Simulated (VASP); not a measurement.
# Al3GaAs4 (P-4m2) in VASP: further runs

Al3GaAs4 is run at these levels: PBE; tasks: single point.

Everything below comes from runs of VASP 6.6.1. Logs are shortened: lines on timing, memory, paths and dates and some standing lists are left out, and cuts for length are marked.

### 1 The cell of the first run

The structure is tetragonal, space group P-4m2 (No. 115). The conventional cell has a = 3.846 Å, b = 3.846 Å, c = 10.878 Å, α = 90.00°, β = 90.00°, γ = 90.00°. Al (site symmetry 2mm) has 4 As at 2.36 Å within 3.1 Å. Within 3.1 Å of Al (site symmetry -4m2) lie 4 As at 2.36 Å. Within 3.1 Å of Ga (site symmetry -4m2) lie 4 As at 2.36 Å. Within 3.1 Å of As (site symmetry 2mm) lie 4 Al at 2.36 Å. As (site symmetry 2mm) has 2 Al at 2.36 Å and 2 Ga at 2.36 Å within 3.1 Å.

### 2 Single point, PBE

INCAR reads:

```
SYSTEM = Al3GaAs4
ALGO = Normal
EDIFF = 1E-7
ENCUT = 520
GGA = PE
ISIF = 2
ISMEAR = 0
LASPH = .TRUE.
LCHARG = .FALSE.
LREAL = .FALSE.
LWAVE = .FALSE.
NBANDS = 31
NELM = 100
PREC = Accurate
SIGMA = 0.1
```

KPOINTS reads:

```
k-points
0
G
  4 4 2
  0 0 0
```

POSCAR reads:

```
Al3GaAs4
1.0
    3.8458615300      0.0000000000      0.0000000000
    0.0000000000      3.8458615300      0.0000000000
    0.0000000000      0.0000000000     10.8777390600
Al Ga As
3 1 4
Direct
    0.5000000000      0.5000000000      0.2500000000
    0.0000000000      0.0000000000      0.5000000000
    0.5000000000      0.5000000000      0.7500000000
    0.0000000000      0.0000000000      0.0000000000
    0.5000000000      0.0000000000      0.3750000000
    0.0000000000      0.5000000000      0.6250000000
    0.5000000000      0.0000000000      0.8750000000
    0.0000000000      0.5000000000      0.1250000000
```

Potentials or basis: VASP PAW PBE potentials, release 64 (Al, Ga_d, As).

Command:

```
$ cat potpaw_PBE.64/Al/POTCAR potpaw_PBE.64/Ga_d/POTCAR potpaw_PBE.64/As/POTCAR > POTCAR
$ mpirun -np 1 vasp_std > vasp.out
```

OUTCAR:

```text
SYSTEM = Al3GaAs4
   EDIFF = 1E-7
   ENCUT = 520
   GGA = PE
   ISIF = 2
   ISMEAR = 0
   LASPH = .TRUE.
   LREAL = .FALSE.
   NELM = 100
   PREC = Accurate

 ion  position               nearest neighbor table
   1  0.500  0.500  0.250-   5 2.36   8 2.36   5 2.36   8 2.36
   2  0.000  0.000  0.500-   5 2.36   6 2.36   6 2.36   5 2.36
   3  0.500  0.500  0.750-   6 2.36   7 2.36   7 2.36   6 2.36
   4  0.000  0.000  0.000-   7 2.36   8 2.36   8 2.36   7 2.36
   5  0.500  0.000  0.375-   1 2.36   2 2.36   1 2.36   2 2.36
   6  0.000  0.500  0.625-   2 2.36   3 2.36   2 2.36   3 2.36
   7  0.500  0.000  0.875-   3 2.36   4 2.36   3 2.36   4 2.36
   8  0.000  0.500  0.125-   1 2.36   4 2.36   4 2.36   1 2.36

  LATTYP: Found a simple tetragonal cell.
 ALAT       =     3.8458615300
 C/A-ratio  =     2.8284271223

  Lattice vectors:

 A1 = (   3.8458615300,   0.0000000000,   0.0000000000)
 A2 = (   0.0000000000,   3.8458615300,   0.0000000000)
 A3 = (   0.0000000000,   0.0000000000,  10.8777390600)

Analysis of symmetry for initial positions (statically):
=====================================================================
 Subroutine PRICEL returns:
 Original cell was already a primitive cell.

 Routine SETGRP: Setting up the symmetry group for a
 simple tetragonal supercell.

 Subroutine GETGRP returns: Found  8 space group operations
 (whereof  8 operations were pure point group operations)
 out of a pool of 16 trial point group operations.

The static configuration has the point symmetry D_2d.

Analysis of symmetry for dynamics (positions and initial velocities):
=====================================================================
 Subroutine PRICEL returns:
 Original cell was already a primitive cell.

 Routine SETGRP: Setting up the symmetry group for a
 simple tetragonal supercell.

 Subroutine GETGRP returns: Found  8 space group operations
 (whereof  8 operations were pure point group operations)
 out of a pool of 16 trial point group operations.

The dynamic configuration has the point symmetry D_2d.

 Subroutine INISYM returns: Found  8 space group operations
 (whereof  8 operations are pure point group operations),
 and found     1 'primitive' translations

----------------------------------------------------------------------------------------

                                     Primitive cell

  volume of cell :     160.8888

  direct lattice vectors                    reciprocal lattice vectors
     3.845861530  0.000000000  0.000000000     0.260019762  0.000000000  0.000000000
     0.000000000  3.845861530  0.000000000     0.000000000  0.260019762  0.000000000
     0.000000000  0.000000000 10.877739060     0.000000000  0.000000000  0.091930869

  length of vectors
     3.845861530  3.845861530 10.877739060     0.260019762  0.260019762  0.091930869

  position of ions in fractional coordinates (direct lattice)
     0.500000000  0.500000000  0.250000000
     0.000000000  0.000000000  0.500000000
     0.500000000  0.500000000  0.750000000
     0.000000000  0.000000000  0.000000000
     0.500000000  0.000000000  0.375000000
     0.000000000  0.500000000  0.625000000
     0.500000000  0.000000000  0.875000000
     0.000000000  0.500000000  0.125000000

  ion indices of the primitive-cell ions
   primitive index   ion index
                 1           1
                 2           2
                 3           3
                 4           4
                 5           5
                 6           6
                 7           7
                 8           8

----------------------------------------------------------------------------------------

 KPOINTS: k-points

Automatic generation of k-mesh.
 Grid dimensions read from file:
 generate k-points for:    4    4    2

 Generating k-lattice:

  Cartesian coordinates                     Fractional coordinates (reciprocal lattice)
     0.065004941  0.000000000  0.000000000     0.250000000  0.000000000  0.000000000
     0.000000000  0.065004941  0.000000000     0.000000000  0.250000000  0.000000000
     0.000000000  0.000000000  0.045965434     0.000000000  0.000000000  0.500000000

  Length of vectors
     0.065004941  0.065004941  0.045965434

  Shift w.r.t. Gamma in fractional coordinates (k-lattice)
     0.000000000  0.000000000  0.000000000

 Subroutine IBZKPT returns following result:
 ===========================================

 Found     12 irreducible k-points:

 Following reciprocal coordinates:
            Coordinates               Weight
  0.000000  0.000000  0.000000      1.000000
  0.250000  0.000000  0.000000      4.000000
  0.500000  0.000000  0.000000      2.000000
  0.250000  0.250000  0.000000      4.000000
  0.500000  0.250000  0.000000      4.000000
  0.500000  0.500000  0.000000      1.000000
  0.000000  0.000000  0.500000      1.000000
  0.250000  0.000000  0.500000      4.000000
  0.500000  0.000000  0.500000      2.000000
  0.250000  0.250000  0.500000      4.000000
  0.500000  0.250000  0.500000      4.000000
  0.500000  0.500000  0.500000      1.000000
   k-points           NKPTS =     12   k-points in BZ     NKDIM =     12   number of bands    NBANDS=     31
   number of dos      NEDOS =    301   number of ions     NIONS =      8
   total plane-waves  NPLWV =  75600
   dimension x,y,z NGX =    30 NGY =   30 NGZ =   84
   dimension x,y,z NGXF=    60 NGYF=   60 NGZF=  168
   ions per type =               3   1   4
   NGX,Y,Z   is equivalent  to a cutoff of  12.97, 12.97, 12.84 a.u.
   NGXF,Y,Z  is equivalent  to a cutoff of  25.94, 25.94, 25.68 a.u.
 SYSTEM =  Al3GaAs4
   PREC   = accura    normal or accurate (medium, high low for compatibility)
   ISTART =      0    job   : 0-new  1-cont  2-samecut
   ICHARG =      2    charge: 1-file 2-atom 10-const
   ISPIN  =      1    spin polarized calculation?
   LNONCOLLINEAR =      F non collinear calculations
   LSORBIT =      F    spin-orbit coupling
   LASPH  =      T    aspherical Exc in radial PAW
   ENCUT  =  520.0 eV  38.22 Ry    6.18 a.u.   7.15  7.15 20.23*2*pi/ulx,y,z
   NELM   =    100;   NELMIN=  2; NELMDL= -5     # of ELM steps
   EDIFF  = 0.1E-06   stopping-criterion for ELM
   LREAL  =      F    real-space projection
   EDIFFG = 0.1E-05   stopping-criterion for IOM
   NSW    =      0    number of steps for IOM
   IBRION =     -1    ionic relax: 0-MD 1-quasi-New 2-CG
   NFREE  =      0    steps in history (QN), initial steepest desc. (CG)
   ISIF   =      2    stress and relaxation
   ISYM   =      2    0-nonsym 1-usesym 2-fastsym
   POTIM  = 0.5000    time-step for ionic-motion
   TEBEG  =    0.0;   TEEND  =   0.0 temperature during run
   PSTRESS=    0.0 pullay stress
   NELECT =      42.0000    total number of electrons
   NUPDOWN=      -1.0000    fix difference up-down
   EMIN   =  10.00;   EMAX   =-10.00  energy-range for DOS
   EFERMI =   0.00;   METHOD = LEGACY
   ISMEAR =     0;   SIGMA  =   0.10  broadening in eV -4-tet -1-fermi 0-gaus
   EFERMI_NEDOS =   21; number of points for ismear=-14 and -15
   IALGO  =     38    algorithm
   IMIX   =      4    mixing-type and parameters
     AMIX     =   0.40;   BMIX     =  1.00
     AMIX_MAG =   1.60;   BMIX_MAG =  1.00
  volume/ion in A,a.u.               =      20.11       135.72
  Fermi-wavevector in a.u.,A,eV,Ry     =   1.046283  1.977189 14.894416  1.094709
  Thomas-Fermi vector in A             =   2.181115
   LORBIT       =      0    0 simple, 1 ext, 2 COOP (PROOUT), +10 PAW based schemes
   GGA     = PE    functional components
   LHFCALC =     F    Hartree Fock is set to
   AEXX    =    0.0000 exact exchange contribution
   IVDW    =     0    specifies the selected vdW correction
   LEPSILON=     F    determine dielectric tensor
   LRPA    =     F    only Hartree local field effects (RPA)
 non-spin polarized calculation
 Gauss-broadening in eV      SIGMA  =   0.10
  energy-cutoff  :      520.00
  volume of cell :      160.89
 maximum number of plane-waves:      4380
 NGX is ok and might be reduce to    30

 number of electron      41.9999997 magnetization

 Free energy of the ion-electron system (eV)
  ---------------------------------------------------
  ext. energy  EPLUGINS =         0.00000000
  ---------------------------------------------------
  free energy    TOTEN  =       -35.10112627 eV

  energy without entropy =      -35.10112627  energy(sigma->0) =      -35.10112627

 E-fermi :   5.5044     XC(G=0):  -9.6617

 val. band max:        5.0260372073   @ k =   0.0000   0.0000   0.0000
 cond. band min:       6.1954445888   @ k =   0.5000   0.5000   0.0000
 fundamental gap:      1.1694073815
 Fermi energy:         5.5044027627

 k-point     1 :       0.0000    0.0000    0.0000
  band No.  band energies     occupation
      1      -9.7561      2.00000
      2      -9.6398      2.00000
      3      -9.6398      2.00000
      4      -9.5863      2.00000
      5      -9.5474      2.00000
      6      -7.8576      2.00000
[... 23 lines left out ...]
     30       9.3074      0.00000
     31       9.3089      0.00000

 k-point     2 :       0.2500    0.0000    0.0000
  band No.  band energies     occupation
      1      -9.7430      2.00000
      2      -9.6710      2.00000
      3      -9.6382      2.00000
      4      -9.5776      2.00000
      5      -9.5546      2.00000
      6      -7.3623      2.00000
[... 23 lines left out ...]
     30      10.1923      0.00000
     31      10.7667      0.00000

 k-point     3 :       0.5000    0.0000    0.0000
  band No.  band energies     occupation
      1      -9.7387      2.00000
      2      -9.6907      2.00000
      3      -9.6366      2.00000
      4      -9.5687      2.00000
      5      -9.5618      2.00000
      6      -6.2439      2.00000
[... 295 lines left out ...]
     30      11.6726      0.00000
     31      11.8358      0.00000

 k-point    12 :       0.5000    0.5000    0.5000
  band No.  band energies     occupation
      1      -9.7241      2.00000
      2      -9.7241      2.00000
      3      -9.5974      2.00000
      4      -9.5824      2.00000
      5      -9.5627      2.00000
      6      -5.3095      2.00000
[... 23 lines left out ...]
     30      13.5760      0.00000
     31      13.5760      0.00000

------------------------ aborting loop because EDIFF is reached ----------------------------------------

  FORCE on cell =-STRESS in cart. coord.  units (eV):
  Direction    XX          YY          ZZ          XY          YZ          ZX
  --------------------------------------------------------------------------------------
  -------------------------------------------------------------------------------------
  Total       15.5533912     15.5533912     14.3465208      0.0000000     -0.0000000      0.0000000
  in kB      154.8851411    154.8851411    142.8667782      0.0000000     -0.0000000      0.0000000
  external PRESSURE =     150.8790202 kB  Pullay stress =       0.0000000 kB

 VOLUME and BASIS-vectors are now :
 -----------------------------------------------------------------------------
  energy-cutoff  :      520.00
  volume of cell :      160.89
      direct lattice vectors                 reciprocal lattice vectors
     3.845861530  0.000000000  0.000000000     0.260019762  0.000000000  0.000000000
     0.000000000  3.845861530  0.000000000     0.000000000  0.260019762  0.000000000
     0.000000000  0.000000000 10.877739060     0.000000000  0.000000000  0.091930869

 POSITION                                       TOTAL-FORCE (eV/Angst)
 -----------------------------------------------------------------------------------
      1.92293      1.92293      2.71943        -0.000000      0.000000     -0.034426
      0.00000      0.00000      5.43887         0.000000      0.000000      0.000000
      1.92293      1.92293      8.15830        -0.000000      0.000000      0.034426
      0.00000      0.00000      0.00000        -0.000000     -0.000000      0.000000
      1.92293      0.00000      4.07915         0.000000      0.000000     -0.017516
      0.00000      1.92293      6.79859        -0.000000     -0.000000      0.017516
      1.92293      0.00000      9.51802         0.000000     -0.000000     -0.120755
      0.00000      1.92293      1.35972        -0.000000      0.000000      0.120755
 -----------------------------------------------------------------------------------
    total drift:                               -0.000000     -0.000000      0.000000

  FREE ENERGIE OF THE ION-ELECTRON SYSTEM (eV)
  ---------------------------------------------------
  free  energy   TOTEN  =       -35.1011262662 eV

  energy  without entropy=      -35.1011262662  energy(sigma->0) =      -35.10112627
```

Run time: 40 s. Hardware: 1 thread of AMD EPYC 9R45 (Zen 5), shared host; peak memory 0.25 GiB.

What came out:

* Free energy: -35.1011 eV
* Pressure: 15.1 GPa
* Largest force: 0.121 eV/Å
* Band gap on the k mesh: 1.17 eV (least direct gap 1.20 eV)

Forces on the atoms (eV/Å):
```
Al   0.000  0.000 -0.034
Al   0.000  0.000  0.000
Al   0.000  0.000  0.034
Ga   0.000  0.000  0.000
As   0.000  0.000 -0.018
As   0.000  0.000  0.018
As   0.000  0.000 -0.121
As   0.000  0.000  0.121
```

Levels at points of the mesh, in eV from the valence-band top:
| k point | band 17 | band 18 | band 19 | band 20 | band 21 | band 22 | band 23 | band 24 | band 25 | band 26 |
| --- | --- | --- | --- | --- | --- | --- | --- | --- | --- | --- |
| (0.00, 0.00, 0.00) | -1.59 | -1.59 | -0.03 | 0.00 | 0.00 | 1.20 | 1.89 | 2.33 | 2.51 | 2.77 |
| (0.50, 0.00, 0.00) | -1.14 | -1.05 | -1.02 | -1.00 | -0.98 | 1.97 | 2.54 | 3.43 | 3.44 | 4.60 |
| (0.50, 0.50, 0.00) | -3.44 | -2.65 | -2.64 | -2.64 | -2.61 | 1.17 | 1.17 | 1.81 | 2.32 | 4.44 |
| (0.00, 0.00, 0.50) | -1.27 | -0.76 | -0.76 | -0.51 | -0.51 | 1.37 | 1.68 | 2.43 | 2.55 | 3.52 |
| (0.50, 0.00, 0.50) | -2.10 | -1.13 | -1.12 | -1.04 | -1.01 | 2.77 | 3.29 | 3.30 | 3.38 | 4.55 |
| (0.50, 0.50, 0.50) | -3.14 | -3.12 | -3.12 | -3.06 | -3.06 | 2.22 | 2.22 | 2.57 | 2.57 | 2.93 |

Caveat: the cell stands under pressure. A k mesh can miss the band edges.

### 3 Single point, PBE

This run uses another cell than the first one, of 23.53 Å³/atom.

INCAR reads:

```
PREC = Accurate
ENCUT = 520
EDIFF = 1E-6
ISMEAR = 0
SIGMA = 0.1
LREAL = False
LASPH = True
NELM = 80
ALGO = Normal
ISIF = 2
LWAVE = False
LCHARG = False
GGA = PE
NBANDS = 31
```

KPOINTS reads:

```
Automatic mesh
0
Gamma
  4 4 2
```

POSCAR reads:

```
Al3GaAs4
1.0
    4.0744169531      0.0000000000      0.0000000000
    0.0000000000      4.0744169531      0.0000000000
    0.0000000000      0.0000000000     11.3413285581
Al Ga As
3 1 4
Direct
    0.5000000000      0.5000000000      0.2502746221
    0.0000000000      0.0000000000      0.5000000000
    0.5000000000      0.5000000000      0.7497253779
    0.0000000000      0.0000000000      0.0000000000
    0.5000000000      0.0000000000      0.3750978303
    0.0000000000      0.5000000000      0.6249021697
    0.5000000000      0.0000000000      0.8739419254
    0.0000000000      0.5000000000      0.1260580746
```

Potentials or basis: VASP PAW PBE potentials, release 64 (Al, Ga_d, As).

Command:

```
$ cat potpaw_PBE.64/Al/POTCAR potpaw_PBE.64/Ga_d/POTCAR potpaw_PBE.64/As/POTCAR > POTCAR
$ mpirun -np 1 vasp_std > vasp.out
```

It took 36 s on 1 thread of AMD EPYC 9R45 (Zen 5), shared host; peak memory 0.26 GiB.

The run converged. Its results:

```yaml
Free_energy: -36.2570 eV
Pressure: 0.3 GPa
Largest_force: 0.006 eV/Å
Band_gap_on_the_k_mesh: 1.23 eV
```

Forces in eV/Å, atoms in the order of the input:
```
Al   0.000  0.000  0.000
Al   0.000  0.000  0.000
Al   0.000  0.000  0.000
Ga   0.000  0.000  0.000
As   0.000  0.000  0.000
As   0.000  0.000  0.000
As   0.000  0.000 -0.006
As   0.000  0.000  0.006
```

Levels at points of the mesh, in eV from the valence-band top:
```
           k point  band 17  band 18  band 19  band 20  band 21  band 22  band 23  band 24  band 25  band 26
(0.00, 0.00, 0.00)    -1.41    -1.41    -0.05    -0.05     0.00     1.23     1.42     2.04     2.29     2.44
(0.50, 0.00, 0.00)    -1.06    -0.99    -0.88    -0.87    -0.82     1.40     1.92     3.03     3.10     4.47
(0.50, 0.50, 0.00)    -2.85    -2.21    -2.21    -2.20    -2.20     1.48     1.48     1.87     2.38     4.46
(0.00, 0.00, 0.50)    -1.36    -0.66    -0.66    -0.49    -0.49     1.49     1.76     2.30     2.49     2.84
(0.50, 0.00, 0.50)    -1.79    -1.05    -1.05    -1.01    -0.89     2.16     2.70     2.71     2.78     4.47
(0.50, 0.50, 0.50)    -2.63    -2.57    -2.57    -2.56    -2.56     2.42     2.42     2.68     2.68     2.79
```

A k mesh can miss the band edges.
